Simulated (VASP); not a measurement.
Wanted: the native input for a VASP 6.6.1 run.

```yaml
Task: single point
Functional: PBE
Potentials_or_basis: VASP PAW PBE potentials, release 64 (Sb, Se)
Cutoff: 500 eV
k_mesh: 3 × 3 × 2
Occupations: gaussian, width 0.15 eV
Spin: no spin polarisation
Dipole_correction: no
Further_INCAR_settings: ALGO = Normal; EDIFF = 1e-06; NBANDS = 29
```

The structure of Sb2Se5 lies in POSCAR:

```
Sb2Se5
1.0
    4.9666469599      0.0000000000      0.0000000000
   -2.4833234799      4.3012424389      0.0000000000
    0.0000000000      0.0000000000      8.6689783727
Sb Se
2 5
Direct
    0.0000000000      0.0000000000      0.6787860837
    0.0000000000      0.0000000000      0.3212139163
    0.0000000000      0.0000000000      0.0000000000
    0.3333333333      0.6666666667      0.7615310666
    0.6666666667      0.3333333333      0.7615310666
    0.6666666667      0.3333333333      0.2384689334
    0.3333333333      0.6666666667      0.2384689334
```

The cell was generated, and may not be a known phase.

The input as run:

INCAR

```
  ALGO = Normal
  EDIFF = 1E-6
  ENCUT = 500
  GGA = PE
  GGA_COMPAT = False
  ISIF = 2
  ISMEAR = 0
  LASPH = True
  LCHARG = False
  LREAL = False
  LWAVE = False
  NBANDS = 29
  NELM = 120
  PREC = Accurate
  SIGMA = 0.15
```

KPOINTS

```
k-points
0
Gamma
  3 3 2
```

Potentials or basis: VASP PAW PBE potentials, release 64 (Sb, Se).

Run with:

```sh
$ cat potpaw_PBE.64/Sb/POTCAR potpaw_PBE.64/Se/POTCAR > POTCAR
$ mpirun -np 1 vasp_std > vasp.out
```

It gave:

```json
{
  "Pressure": "-0.1 GPa",
  "Largest force": "0.021 eV/Å",
  "Band gap on the k mesh": "zero (bands 20 and 21 overlap by 0.80 eV)"
}
```

Caveat: the k points lie up to 0.49 Å⁻¹ apart, too coarse for converged energies and pressures of a metal; spin-orbit coupling is left out, which moves the levels of the heavy elements.

It took 35 s on 1 thread of Intel Xeon 8481C (shared host), peak memory 0.27 GiB.
